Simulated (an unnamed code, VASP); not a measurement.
One calculation of TaSi2, two programs

```xyz
9
Lattice="4.7839 0.0000 0.0000 -2.3920 4.1430 0.0000 0.0000 0.0000 6.5700" Properties=species:S:1:pos:R:3 pbc="T T T"
Ta    2.3920    0.0000    0.0000
Ta    1.1960    2.0715    4.3800
Ta   -1.1960    2.0715    2.1900
Si    0.0000    1.3172    0.0000
Si    3.6432    0.6586    4.3800
Si    1.2512    3.4844    2.1900
Si    2.3920    2.8258    0.0000
Si   -1.2512    3.4844    4.3800
Si    1.1407    0.6586    2.1900
```

Alike in both runs: task relaxation of cell and atoms; functional LDA; k mesh 12 × 12 × 6; occupations gaussian, width 0.1 eV; no spin polarisation.

|  | VASP | unnamed code |
| --- | --- | --- |
| version | VASP 6.6.1 | unnamed code |
| potentials or method | VASP PAW LDA potentials, release 64 (Ta_pv, Si) | scalar-relativistic, plane waves, PAW |
| plane-wave cutoff (eV) | 600 | 420 |
| valence electrons in the cell | 57 | 63 |

```csv
,VASP,unnamed code,unnamed code less VASP
"gap on the k mesh at the Fermi level, each at its own relaxed structure (eV)",none,none,-
relaxed volume (Å³/atom),14.09,14.04,-0.047
relaxed length of the cell vector where the two differ most in proportion (Å),4.738,4.733,-0.0055
```

LDA's correlation is that of Perdew and Zunger in VASP and of Perdew and Wang (1992) in the unnamed code. A gap of «none» marks a metal or a gap that the smearing closes. VASP's potentials hold 57 valence electrons a cell and the unnamed code's 63, so a difference there can come from the potentials and not from the codes.

Spin-orbit coupling is off throughout.

Run times:

|  | VASP | unnamed code |
| --- | --- | --- |
| wall time | not given | 103 s |
| run on | 1 core | 4 threads |
| processor | Intel Xeon 8259CL | Intel Xeon at 2.5 GHz (Skylake/Cascade Lake) |
| launch command | `mpirun -np 1 vasp_std > vasp.out` | `dft run input.yaml --threads 4 --pin off --max-ram 12288MiB --backend cpu --events-out ev --progress --plain --runs-dir out` |

Each run was timed once on a shared host, so it is rough. The unnamed code's time covers its whole relaxation, of 6 steps. The unnamed code was a development build. These times show the scale of the cost.
